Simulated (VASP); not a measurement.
PtS2:

```xyz
3
Lattice="3.8270 0.0000 0.0000 -1.9135 3.3143 0.0000 0.0000 0.0000 6.4966" Properties=species:S:1:pos:R:3 pbc="T T T"
Pt    0.0000    0.0000    0.0000
S     0.0000    2.2095    1.2276
S     1.9135    1.1048    5.2691
```

```yaml
Program: VASP 6.6.1
Task: relaxation of the atoms
Functional: PBE
Potentials_or_basis: VASP PAW PBE potentials, release 64 (Pt, S)
Cutoff: 520 eV
k_mesh: 9 × 9 × 4
Occupations: gaussian, width 0.05 eV
Spin: no spin polarisation
```

At the start: pressure -11.2 GPa; volume 27.47 Å³/atom.

Where does the relaxation end?

Over 4 steps the energy falls by 57.2 meV/atom at a fixed cell; space group P-3m1 (No. 164, to 0.1 Å) before and after.

Step by step:
| step | energy change (eV) | largest force (eV/Å) | pressure (GPa) |
| --- | --- | --- | --- |
| 1 | 0.0000 | 1.2273 | -11.16 |
| 2 | -0.1155 | 0.7158 | -9.26 |
| 3 | -0.1716 | 0.0204 | -6.54 |
| 4 | -0.1716 | 0.0051 | -6.44 |

Final structure:
```cif
data_structure
_symmetry_space_group_name_H-M 'P 1'
_symmetry_Int_Tables_number 1
_cell_length_a 3.8270
_cell_length_b 3.8270
_cell_length_c 6.4966
_cell_angle_alpha 90.000
_cell_angle_beta 90.000
_cell_angle_gamma 120.000
_cell_volume 82.40
loop_
_atom_site_label
_atom_site_type_symbol
_atom_site_fract_x
_atom_site_fract_y
_atom_site_fract_z
_atom_site_occupancy
Pt1 Pt 0.00000 0.00000 0.00000 1
S1 S 0.33333 0.66667 0.16783 1
S2 S 0.66667 0.33333 0.83217 1
```

Caveat: this functional lacks dispersion, which binds layers or chains, so the pressure and a relaxed spacing across them are unreliable.

Timing: the PBE relaxation behind this (3 atoms in its input) took 2.3 min (wall time) on one MPI rank of Intel Xeon Platinum 8488C (Sapphire Rapids). The command was `mpirun -np 1 vasp_std > vasp.out`. The host was shared with other jobs, which can slow a run.
